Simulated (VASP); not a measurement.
A run of VASP 6.6.1 is set up as follows.

Contents of INCAR:

```
PREC = Accurate ; ENCUT = 600
EDIFF = 1E-7 ; ISMEAR = 0
SIGMA = 0.1 ; LREAL = F
LASPH = T ; NELM = 120
ALGO = Normal ; ISIF = 4
LWAVE = F ; LCHARG = F
GGA = PE ; IBRION = 2
NSW = 50 ; EDIFFG = -0.01
GGA_COMPAT = F ; NELMIN = 4
```

The input KPOINTS:

```
regular mesh
0
Gamma
  24 24 4
```

The input POSCAR:

```
C
1.0
    2.4906559454      0.0000000000      0.0000000000
   -1.2453279727      2.1569713209      0.0000000000
    0.0000000000      0.0000000000     12.5508559012
C
4
Direct
    0.0000000000      0.0000000000      0.2500000000
    0.0000000000      0.0000000000      0.7500000000
    0.3333333333      0.6666666667      0.2500000000
    0.6666666667      0.3333333333      0.7500000000
```

Potentials or basis: VASP PAW PBE potentials, release 64 (C).

Launch:

```sh
$ cat potpaw_PBE.64/C/POTCAR > POTCAR
$ mpirun -np 1 vasp_std > vasp.out
```

(1) What does it give for the band gap on the k mesh?

## Answers

(1) zero (filled and empty bands touch).

Caveat: the relaxation moved the vacuum too, so the length across it says nothing of the material.

Timing: the PBE cell relaxation behind this (4 atoms in its input) took 4.3 min (wall time) on one MPI rank of virtual AMD Turin. The host was shared, so the time is rough.
